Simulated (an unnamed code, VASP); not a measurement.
# TePb in VASP and in the unnamed code

```
Pb Te
1.0
    -0.13283    3.23304    3.23304
     3.23304   -0.13283    3.23304
     3.23304    3.23304   -0.13283
Pb Te
1 1
Direct
  0.00000 0.00000 0.00000
  0.50000 0.50000 0.50000
```

Change from the starting cell: epitaxial_111 strain +3.0%.

Alike in both runs: task single point; functional PBE; k mesh 8 × 8 × 8; occupations fermi-dirac, width 0.02 eV; no spin polarisation.

|  | VASP | unnamed code |
| --- | --- | --- |
| version | VASP 6.6.1 | unnamed code |
| potentials or method | VASP PAW PBE potentials, release 64 (Pb_d, Te) | plane waves, PAW |
| plane-wave cutoff (eV) | 520 | 420 |
| valence electrons in the cell | 20 | 30 |

|  | VASP | unnamed code | unnamed code less VASP |
| --- | --- | --- | --- |
| pressure (GPa) | -0.5 | -0.5 | +0.04 |
| traceless stress, the component that is largest in VASP (GPa) | 0.53 | 0.53 | 0.000 |

VASP's potentials hold 20 valence electrons a cell and the unnamed code's 30, so a difference there can come from the potentials and not from the codes.

Spin-orbit coupling is off throughout.

Cost of the runs:

- unnamed code: 2.4 s of wall time on 2 threads of an AMD EPYC 7R13 (Zen 3), started by `dft run input.yaml --threads 2 --pin off --max-ram 18432MiB --backend cpu --events-out ev --progress --plain --runs-dir out`.

Each run was timed once on a host shared with other jobs, which can slow it. A time includes anything else that the run computed. The unnamed code was a development build.
